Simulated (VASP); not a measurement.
# Fe (Fm-3m) in VASP: a series of runs

The runs below take Fe through single point, with PBE.

All numbers are computed with VASP 6.6.1; they aren't measurements. Logs are shortened: lines on timing, memory, paths and dates and some standing lists are left out, and cuts for length are marked.

### 1 The cell of the first run

It takes space group Fm-3m (No. 225, cubic). Conventional cell: a = 3.380 Å, b = 3.380 Å, c = 3.380 Å, α = 90.00°, β = 90.00°, γ = 90.00°. Fe (site symmetry m-3m) has 12 Fe at 2.39 Å within 3.2 Å.

### 2 Single point, PBE

INCAR

```
SYSTEM = Fe
PREC = Accurate
ENCUT = 520
EDIFF = 1E-6
ISMEAR = -1
SIGMA = 0.06122561905347299
LREAL = .FALSE.
LASPH = .TRUE.
NELM = 80
ALGO = Normal
ISIF = 2
LWAVE = .FALSE.
LCHARG = .FALSE.
GGA = PE
NBANDS = 10
```

KPOINTS

```
Automatic mesh
0
G
  27 27 27
  0 0 0
```

POSCAR

```
Fe
1.0
    0.0000000000      1.6898301359      1.6898301359
    1.6898301359      0.0000000000      1.6898301359
    1.6898301359      1.6898301359      0.0000000000
Fe
1
Direct
    0.0000000000      0.0000000000      0.0000000000
```

Potentials or basis: VASP PAW PBE potentials, release 64 (Fe).

Launch:

```bash
cat potpaw_PBE.64/Fe/POTCAR > POTCAR
mpirun -np 1 vasp_std > vasp.out
```

OUTCAR:

```text
SYSTEM = Fe
   PREC = Accurate
   ENCUT = 520
   EDIFF = 1E-6
   ISMEAR = -1
   LREAL = .FALSE.
   LASPH = .TRUE.
   NELM = 80
   ISIF = 2
   GGA = PE

 ion  position               nearest neighbor table
   1  0.000  0.000  0.000-

  LATTYP: Found a face centered cubic cell.
 ALAT       =     3.3796602718

  Lattice vectors:

 A1 = (   0.0000000000,   1.6898301359,   1.6898301359)
 A2 = (   1.6898301359,   0.0000000000,   1.6898301359)
 A3 = (   1.6898301359,   1.6898301359,   0.0000000000)

Analysis of symmetry for initial positions (statically):
=====================================================================
 Subroutine PRICEL returns:
 Original cell was already a primitive cell.

 Routine SETGRP: Setting up the symmetry group for a
 face centered cubic supercell.

 Subroutine GETGRP returns: Found 48 space group operations
 (whereof 48 operations were pure point group operations)
 out of a pool of 48 trial point group operations.

The static configuration has the point symmetry O_h .

Analysis of symmetry for dynamics (positions and initial velocities):
=====================================================================
 Subroutine PRICEL returns:
 Original cell was already a primitive cell.

 Routine SETGRP: Setting up the symmetry group for a
 face centered cubic supercell.

 Subroutine GETGRP returns: Found 48 space group operations
 (whereof 48 operations were pure point group operations)
 out of a pool of 48 trial point group operations.

The dynamic configuration has the point symmetry O_h .

 Subroutine INISYM returns: Found 48 space group operations
 (whereof 48 operations are pure point group operations),
 and found     1 'primitive' translations

----------------------------------------------------------------------------------------

                                     Primitive cell

  volume of cell :       9.6507

  direct lattice vectors                    reciprocal lattice vectors
     0.000000000  1.689830136  1.689830136    -0.295887728  0.295887728  0.295887728
     1.689830136  0.000000000  1.689830136     0.295887728 -0.295887728  0.295887728
     1.689830136  1.689830136  0.000000000     0.295887728  0.295887728 -0.295887728

  length of vectors
     2.389780696  2.389780696  2.389780696     0.512492579  0.512492579  0.512492579

  position of ions in fractional coordinates (direct lattice)
     0.000000000  0.000000000  0.000000000

  ion indices of the primitive-cell ions
   primitive index   ion index
                 1           1

----------------------------------------------------------------------------------------

 KPOINTS: Automatic mesh

Automatic generation of k-mesh.
 Grid dimensions read from file:
 generate k-points for:   27   27   27

 Generating k-lattice:

  Cartesian coordinates                     Fractional coordinates (reciprocal lattice)
    -0.010958805  0.010958805  0.010958805     0.037037037  0.000000000  0.000000000
     0.010958805 -0.010958805  0.010958805     0.000000000  0.037037037  0.000000000
     0.010958805  0.010958805 -0.010958805     0.000000000  0.000000000  0.037037037

  Length of vectors
     0.018981207  0.018981207  0.018981207

  Shift w.r.t. Gamma in fractional coordinates (k-lattice)
     0.000000000  0.000000000  0.000000000

 Subroutine IBZKPT returns following result:
 ===========================================

 Found    560 irreducible k-points:

 Following reciprocal coordinates:
            Coordinates               Weight
  0.000000  0.000000  0.000000      1.000000
  0.037037  0.000000  0.000000      8.000000
  0.074074  0.000000  0.000000      8.000000
  0.111111  0.000000  0.000000      8.000000
  0.148148  0.000000  0.000000      8.000000
  0.185185  0.000000  0.000000      8.000000
[... 16 lines left out ...]
  0.333333  0.037037  0.000000     24.000000
  0.370370  0.037037  0.000000     24.000000
 [... further k-points ...]
   k-points           NKPTS =    560   k-points in BZ     NKDIM =    560   number of bands    NBANDS=     10
   number of dos      NEDOS =    301   number of ions     NIONS =      1
   total plane-waves  NPLWV =   5832
   dimension x,y,z NGX =    18 NGY =   18 NGZ =   18
   dimension x,y,z NGXF=    36 NGYF=   36 NGZF=   36
   ions per type =               1
   NGX,Y,Z   is equivalent  to a cutoff of  12.52, 12.52, 12.52 a.u.
   NGXF,Y,Z  is equivalent  to a cutoff of  25.04, 25.04, 25.04 a.u.
 SYSTEM =  Fe
   PREC   = accura    normal or accurate (medium, high low for compatibility)
   ISTART =      0    job   : 0-new  1-cont  2-samecut
   ICHARG =      2    charge: 1-file 2-atom 10-const
   ISPIN  =      1    spin polarized calculation?
   LNONCOLLINEAR =      F non collinear calculations
   LSORBIT =      F    spin-orbit coupling
   LASPH  =      T    aspherical Exc in radial PAW
   ENCUT  =  520.0 eV  38.22 Ry    6.18 a.u.   4.44  4.44  4.44*2*pi/ulx,y,z
   NELM   =     80;   NELMIN=  2; NELMDL= -5     # of ELM steps
   EDIFF  = 0.1E-05   stopping-criterion for ELM
   LREAL  =      F    real-space projection
   EDIFFG = 0.1E-04   stopping-criterion for IOM
   NSW    =      0    number of steps for IOM
   IBRION =     -1    ionic relax: 0-MD 1-quasi-New 2-CG
   NFREE  =      0    steps in history (QN), initial steepest desc. (CG)
   ISIF   =      2    stress and relaxation
   ISYM   =      2    0-nonsym 1-usesym 2-fastsym
   POTIM  = 0.5000    time-step for ionic-motion
   TEBEG  =    0.0;   TEEND  =   0.0 temperature during run
   PSTRESS=    0.0 pullay stress
   NELECT =       8.0000    total number of electrons
   NUPDOWN=      -1.0000    fix difference up-down
   EMIN   =  10.00;   EMAX   =-10.00  energy-range for DOS
   EFERMI =   0.00;   METHOD = LEGACY
   ISMEAR =    -1;   SIGMA  =   0.06  broadening in eV -4-tet -1-fermi 0-gaus
   EFERMI_NEDOS =   21; number of points for ismear=-14 and -15
   IALGO  =     38    algorithm
   IMIX   =      4    mixing-type and parameters
     AMIX     =   0.40;   BMIX     =  1.00
     AMIX_MAG =   1.60;   BMIX_MAG =  1.00
  volume/ion in A,a.u.               =       9.65        65.13
  Fermi-wavevector in a.u.,A,eV,Ry     =   1.537866  2.906145 32.178204  2.365031
  Thomas-Fermi vector in A             =   2.644315
   LORBIT       =      0    0 simple, 1 ext, 2 COOP (PROOUT), +10 PAW based schemes
   GGA     = PE    functional components
   LHFCALC =     F    Hartree Fock is set to
   AEXX    =    0.0000 exact exchange contribution
   IVDW    =     0    specifies the selected vdW correction
   LEPSILON=     F    determine dielectric tensor
   LRPA    =     F    only Hartree local field effects (RPA)
 non-spin polarized calculation
  energy-cutoff  :      520.00
  volume of cell :        9.65
 maximum number of plane-waves:       272
 NGX is ok and might be reduce to    18
   NGX =  9   NGY =  9   NGZ =  9

 number of electron       7.9999995 magnetization

 Free energy of the ion-electron system (eV)
  ---------------------------------------------------
  ext. energy  EPLUGINS =         0.00000000
  ---------------------------------------------------
  free energy    TOTEN  =        -8.05224923 eV

  energy without entropy =       -8.03226655  energy(sigma->0) =       -8.04225789

 E-fermi :   7.4805     XC(G=0): -14.1137

 val. band max:        7.4802820702   @ k =   0.4074   0.2593   0.1111
 cond. band min:       7.4807330715   @ k =   0.3704   0.2963   0.0741
 fundamental gap:      0.0004510013
 Fermi energy:         7.4804580096

 k-point     1 :       0.0000    0.0000    0.0000
  band No.  band energies     occupation
      1      -1.6896      2.00000
      2       5.7085      2.00000
      3       5.7085      2.00000
      4       5.7085      2.00000
      5       7.4027      1.56131
      6       7.4027      1.56131
      7      31.3035      0.00000
      8      37.2417      0.00000
      9      37.2417      0.00000
     10      37.2417      0.00000

 k-point     2 :       0.0370    0.0000    0.0000
  band No.  band energies     occupation
      1      -1.6280      2.00000
      2       5.6840      2.00000
      3       5.7275      2.00000
      4       5.7275      2.00000
      5       7.3931      1.61303
      6       7.3931      1.61303
      7      31.2646      0.00000
      8      36.4043      0.00000
      9      37.1851      0.00000
     10      37.1851      0.00000

 k-point     3 :       0.0741    0.0000    0.0000
  band No.  band energies     occupation
      1      -1.4447      2.00000
      2       5.6137      2.00000
      3       5.7813      2.00000
      4       5.7813      2.00000
      5       7.3674      1.72738
      6       7.3674      1.72738
      7      31.0782      0.00000
      8      34.8872      0.00000
      9      37.0362      0.00000
     10      37.0362      0.00000

 k-point     4 :       0.1111    0.0000    0.0000
  band No.  band energies     occupation
      1      -1.1457      2.00000
      2       5.5075      2.00000
      3       5.8595      2.00000
      4       5.8595      2.00000
      5       7.3367      1.82551
      6       7.3367      1.82551
      7      30.4938      0.00000
      8      33.5872      0.00000
      9      36.8385      0.00000
     10      36.8385      0.00000
[... 222 lines left out ...]
 k-point    22 :       0.2963    0.0370    0.0000
  band No.  band energies     occupation
      1       1.2755      2.00000
      2       5.1717      2.00000
      3       5.9271      2.00000
      4       5.9829      2.00000
      5       7.6189      0.18864
      6       7.8470      0.00501
      7      23.0727      0.00000
      8      31.2404      0.00000
      9      34.7170      0.00000
     10      37.4858      0.00000

 k-point    23 :       0.3333    0.0370    0.0000
  band No.  band energies     occupation
      1       1.7288      2.00000
      2       5.3995      2.00000
      3       5.8350      2.00000
      4       5.9059      2.00000
      5       7.8673      0.00360
      6       8.0440      0.00020
      7      21.4231      0.00000
      8      30.8371      0.00000
      9      34.5944      0.00000
     10      37.2490      0.00000

 k-point    24 :       0.3704    0.0370    0.0000
  band No.  band energies     occupation
      1       2.0400      2.00000
      2       5.7240      2.00000
      3       5.8225      2.00000
      4       5.8321      2.00000
      5       8.1310      0.00005
      6       8.2344      0.00001
      7      19.8819      0.00000
      8      30.4632      0.00000
      9      34.5342      0.00000
     10      36.8230      0.00000

 [... further k-points ...]
[... 5 lines left out ...]
  --------------------------------------------------------------------------------------
  -------------------------------------------------------------------------------------
  Total        1.1638482      1.1638482      1.1638482      0.0000000     -0.0000000      0.0000000
  in kB      193.2180879    193.2180879    193.2180879      0.0000000     -0.0000000      0.0000000
  external PRESSURE =     193.2180879 kB  Pullay stress =       0.0000000 kB

 VOLUME and BASIS-vectors are now :
 -----------------------------------------------------------------------------
  energy-cutoff  :      520.00
  volume of cell :        9.65
      direct lattice vectors                 reciprocal lattice vectors
     0.000000000  1.689830136  1.689830136    -0.295887728  0.295887728  0.295887728
     1.689830136  0.000000000  1.689830136     0.295887728 -0.295887728  0.295887728
     1.689830136  1.689830136  0.000000000     0.295887728  0.295887728 -0.295887728

 POSITION                                       TOTAL-FORCE (eV/Angst)
 -----------------------------------------------------------------------------------
      0.00000      0.00000      0.00000         0.000000      0.000000      0.000000
 -----------------------------------------------------------------------------------
    total drift:                               -0.000000     -0.000000     -0.000000

  FREE ENERGIE OF THE ION-ELECTRON SYSTEM (eV)
  ---------------------------------------------------
  free  energy   TOTEN  =        -8.0522492277 eV

  energy  without entropy=       -8.0322665460  energy(sigma->0) =       -8.04225789
```

Run time: 75 s. Hardware: 1 thread of Intel Xeon 6975P-C, shared host; peak memory 0.17 GiB.

Results:

```yaml
Free_energy: -8.0522 eV
Pressure: 19.3 GPa
Band_gap_on_the_k_mesh: zero (band 4 reaches 8.85 eV, above the bottom of band 5 at 6.60 eV)
```

Caveat: the run has no spin polarisation. Spin polarisation is off, so any magnetic state and its effect on volume and gap are missing.

### 3 Single point, PBE

This run uses another cell than the first one, of 9.86 Å³/atom, 1.021 times its volume.

INCAR

```
SYSTEM = Fe
ALGO = Normal ; EDIFF = 1E-7
ENCUT = 520 ; GGA = PE
ISIF = 2 ; ISMEAR = -1
LASPH = .True. ; LCHARG = .True.
LELF = .True. ; LREAL = .False.
LVHAR = .True. ; LWAVE = .False.
NBANDS = 10 ; NELM = 80
PREC = Accurate ; SIGMA = 0.06122561905347299
```

KPOINTS

```
k-points
0
Gamma
  27 27 27
  0 0 0
```

POSCAR

```
Fe
1.0
    0.0000000000      1.7017307402      1.7017307402
    1.7017307402      0.0000000000      1.7017307402
    1.7017307402      1.7017307402      0.0000000000
Fe
1
Direct
    0.0000000000      0.0000000000      0.0000000000
```

Potentials or basis: VASP PAW PBE potentials, release 64 (Fe).

Launch:

```bash
cat potpaw_PBE.64/Fe/POTCAR > POTCAR
mpirun -np 1 vasp_std > vasp.out
```

OUTCAR:

```text
SYSTEM = Fe
   EDIFF = 1E-7
   ENCUT = 520
   GGA = PE
   ISIF = 2
   ISMEAR = -1
   LASPH = .True.
   LREAL = .False.
   NELM = 80
   PREC = Accurate

 ion  position               nearest neighbor table
   1  0.000  0.000  0.000-

  LATTYP: Found a face centered cubic cell.
 ALAT       =     3.4034614804

  Lattice vectors:

 A1 = (   0.0000000000,   1.7017307402,   1.7017307402)
 A2 = (   1.7017307402,   0.0000000000,   1.7017307402)
 A3 = (   1.7017307402,   1.7017307402,   0.0000000000)

Analysis of symmetry for initial positions (statically):
=====================================================================
 Subroutine PRICEL returns:
 Original cell was already a primitive cell.

 Routine SETGRP: Setting up the symmetry group for a
 face centered cubic supercell.

 Subroutine GETGRP returns: Found 48 space group operations
 (whereof 48 operations were pure point group operations)
 out of a pool of 48 trial point group operations.

The static configuration has the point symmetry O_h .

Analysis of symmetry for dynamics (positions and initial velocities):
[... 161 lines left out ...]
 fundamental gap:      0.0006271571
 Fermi energy:         7.2311786507

 k-point     1 :       0.0000    0.0000    0.0000
  band No.  band energies     occupation
      1      -1.8170      2.00000
      2       5.5133      2.00000
      3       5.5133      2.00000
      4       5.5133      2.00000
      5       7.1550      1.55271
      6       7.1550      1.55271
      7      30.8777      0.00000
      8      36.6601      0.00000
      9      36.6601      0.00000
     10      36.6601      0.00000
[... 287 lines left out ...]
 k-point    24 :       0.3704    0.0370    0.0000
  band No.  band energies     occupation
      1       1.8974      2.00000
      2       5.5263      2.00000
      3       5.6190      2.00000
      4       5.6250      2.00000
      5       7.8616      0.00007
      6       7.9616      0.00001
      7      19.3930      0.00000
      8      30.0287      0.00000
      9      33.8886      0.00000
     10      36.1403      0.00000

 [... further k-points ...]

------------------------ aborting loop because EDIFF is reached ----------------------------------------

  FORCE on cell =-STRESS in cart. coord.  units (eV):
  Direction    XX          YY          ZZ          XY          YZ          ZX
  --------------------------------------------------------------------------------------
  -------------------------------------------------------------------------------------
  Total        0.7295760      0.7295760      0.7295760      0.0000000      0.0000000      0.0000000
  in kB      118.5983282    118.5983282    118.5983282      0.0000000      0.0000000      0.0000000
  external PRESSURE =     118.5983282 kB  Pullay stress =       0.0000000 kB

 VOLUME and BASIS-vectors are now :
 -----------------------------------------------------------------------------
  energy-cutoff  :      520.00
  volume of cell :        9.86
      direct lattice vectors                 reciprocal lattice vectors
     0.000000000  1.701730740  1.701730740    -0.293818516  0.293818516  0.293818516
     1.701730740  0.000000000  1.701730740     0.293818516 -0.293818516  0.293818516
     1.701730740  1.701730740  0.000000000     0.293818516  0.293818516 -0.293818516

 POSITION                                       TOTAL-FORCE (eV/Angst)
 -----------------------------------------------------------------------------------
      0.00000      0.00000      0.00000        -0.000000     -0.000000      0.000000
 -----------------------------------------------------------------------------------
    total drift:                                0.000000      0.000000      0.000000

  FREE ENERGIE OF THE ION-ELECTRON SYSTEM (eV)
  ---------------------------------------------------
  free  energy   TOTEN  =        -8.0721181213 eV

  energy  without entropy=       -8.0515259599  energy(sigma->0) =       -8.06182204
```

OSZICAR:

```text
N       E                     dE             d eps       ncg     rms          rms(c)
DAV:   1     0.165623279224E+02    0.16562E+02   -0.44210E+03 12048   0.108E+03
DAV:   2    -0.906201619179E+01   -0.25624E+02   -0.24100E+02 11386   0.133E+02
DAV:   3    -0.959790447853E+01   -0.53589E+00   -0.53261E+00 12436   0.241E+01
DAV:   4    -0.959982910249E+01   -0.19246E-02   -0.19244E-02 12014   0.132E+00
DAV:   5    -0.959984180997E+01   -0.12707E-04   -0.12708E-04 11990   0.105E-01    0.126E+01
DAV:   6    -0.817820700118E+01    0.14216E+01   -0.11778E+01 12198   0.543E+01    0.153E+00
DAV:   7    -0.809242377907E+01    0.85783E-01   -0.50954E-01 12370   0.112E+01    0.790E-01
DAV:   8    -0.807717965100E+01    0.15244E-01   -0.82033E-03 16434   0.850E-01    0.338E-01
DAV:   9    -0.807213444887E+01    0.50452E-02   -0.32842E-03 13778   0.367E-01    0.547E-02
DAV:  10    -0.807211909545E+01    0.15353E-04   -0.33502E-05 14922   0.735E-02    0.155E-02
DAV:  11    -0.807211784866E+01    0.12468E-05   -0.11797E-06 12000   0.107E-02    0.112E-03
DAV:  12    -0.807211797728E+01   -0.12861E-06   -0.52095E-09  6744   0.784E-04    0.634E-04
DAV:  13    -0.807211812355E+01   -0.14628E-06   -0.32510E-09  5760   0.446E-04    0.406E-05
DAV:  14    -0.807211812127E+01    0.22826E-08   -0.13511E-10  5718   0.174E-04
   1 F= -.80721181E+01 E0= -.80618220E+01  d E =-.205922E-01
```

Wall time 87 s (1 thread of Intel Xeon 6975P-C, shared host); peak memory 0.17 GiB.

Results:

```yaml
Free_energy: -8.0721 eV
Pressure: 11.9 GPa
Band_gap_on_the_k_mesh: zero (band 4 reaches 8.56 eV, above the bottom of band 5 at 6.38 eV)
```

Caveat: the run has no spin polarisation.

### 4 Single point, PBE

This run uses another cell than the first one, of 10.06 Å³/atom, 1.043 times its volume.

INCAR

```
PREC = Accurate
ENCUT = 520
EDIFF = 1E-6
ISMEAR = -1
SIGMA = 0.06122561905347299
LREAL = F
LASPH = T
NELM = 80
ALGO = Normal
ISIF = 2
LWAVE = F
LCHARG = F
GGA = PE
NBANDS = 10
```

KPOINTS

```
regular mesh
0
Gamma
  27 27 27
```

POSCAR

```
Fe
1.0
    0.0000000000      1.7134671852      1.7134671852
    1.7134671852      0.0000000000      1.7134671852
    1.7134671852      1.7134671852      0.0000000000
Fe
1
Direct
    0.0000000000      0.0000000000      0.0000000000
```

Launch:

```bash
cat potpaw_PBE.64/Fe/POTCAR > POTCAR
mpirun -np 1 vasp_std > vasp.out
```

It took 79 s on 1 thread of Intel Xeon 6975P-C, shared host; peak memory 0.17 GiB.

It converged, with:

```yaml
Free_energy: -8.0830 eV
Pressure: 5.2 GPa
Band_gap_on_the_k_mesh: zero (band 4 reaches 8.28 eV, above the bottom of band 5 at 6.17 eV)
```

Levels at points of the mesh, in eV from the Fermi level:
| k point | band 2 | band 3 | band 4 | band 5 | band 6 | band 7 |
| --- | --- | --- | --- | --- | --- | --- |
| (0.00, 0.00, 0.00) | -1.67 | -1.67 | -1.67 | -0.07 | -0.07 | 23.47 |

Caveat: the run has no spin polarisation. Spin polarisation is off, so any magnetic state and its effect on volume and gap are missing.

(Part 1 of 2 ends here.)
